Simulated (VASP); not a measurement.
Wanted: the native input for a VASP 6.6.1 run.

```
Task                   : single point
Functional             : LDA
Potentials or basis    : VASP PAW LDA potentials, release 64 (H, Si, C, F)
Cutoff                 : 520 eV
k mesh                 : 1 × 1 × 1
Occupations            : fermi-dirac, width 0.02 eV
Spin                   : no spin polarisation
Dipole correction      : no
Further INCAR settings : LREAL = Auto; ALGO = Normal; EDIFF = 1e-06; NBANDS = 76; NELMDL = -8
```

The structure of Si20H10CF2 lies in POSCAR:

```
Si20H10CF2
1.0
    7.6791800000      0.0000000000      0.0000000000
    0.0000000000      7.6791800000      0.0000000000
    0.0000000000      0.0000000000     21.2543620000
H Si C F
10 20 1 2
Direct
    0.4093926695      0.0000000000      0.0470491657
    0.0906086327      0.0000000000      0.0470491657
    0.9093939718      0.0000000000      0.0470491657
    0.5906099349      0.0000000000      0.0470491657
    0.4093926695      0.5000013022      0.0470491657
    0.0906086327      0.5000013022      0.0470491657
    0.9093939718      0.5000013022      0.0470491657
    0.5906099349      0.5000013022      0.0470491657
  -20.3277042601     -5.3346451053    -11.7769848843
   10.7073671929   -243.4943704927     45.3318570560
    0.2500006511      0.0000000000      0.0877702186
    0.7500019533      0.0000000000      0.0877702186
    0.2500006511      0.5000013022      0.0877702186
    0.7500019533      0.5000013022      0.0877702186
   -0.0150536906      0.4226232488      0.0850648916
    0.7547941317      0.2207527366      0.1074273601
    0.4716779656      0.8880635693      0.2931774663
    0.5633413984      1.0812612805     -0.1913818914
    0.0547714730      0.0455387164      0.2509461352
    0.7654463107      0.1386085494      0.2223778818
   -0.3601816861      0.5704124659      0.2567284777
    0.3560796856      0.6275018947      0.2829819121
   -0.1385434382     -0.1119781018      0.3027754962
    0.5363202842      0.0327378704      0.3601707734
    0.1558629958      0.3290585714      0.5618187928
    0.0798913426      0.8306746293      0.3941637956
    0.7674517331      0.1771152649      0.4886808647
   -0.5107316146      8.8153292409      0.2028148387
    0.3165963033      0.4224018710      0.4958088133
   -1.6382608560      2.0521201482     -0.5652251524
    0.3145908808      0.7385554187      0.3850033231
    0.5029964137      0.6150656711      0.4164368707
    0.5873022901      0.8419779195      0.3866218144
```

The input as run:

INCAR

```
ALGO = Normal
EDIFF = 1E-6
ENCUT = 520
GGA_COMPAT = F
ISIF = 2
ISMEAR = -1
LASPH = T
LCHARG = T
LELF = T
LREAL = Auto
LVHAR = T
LWAVE = F
NBANDS = 76
NELM = 120
NELMDL = -8
PREC = Accurate
SIGMA = 0.02
```

KPOINTS

```
k-points
0
Gamma
  1 1 1
```

Potentials or basis: VASP PAW LDA potentials, release 64 (H, Si, C, F).

Launch:

```bash
$ cat potpaw_LDA.64/H/POTCAR potpaw_LDA.64/Si/POTCAR potpaw_LDA.64/C/POTCAR potpaw_LDA.64/F/POTCAR > POTCAR
$ mpirun -np 1 vasp_gam > vasp.out
```

It gave:

```yaml
Largest_force: 23.465 eV/Å
```

Caveat: the k points lie up to 0.82 Å⁻¹ apart, too coarse for converged energies, forces and pressures.

Run time: 3.2 min on 1 thread of Intel Xeon 8481C, with other jobs on the host, peak memory 0.76 GiB.
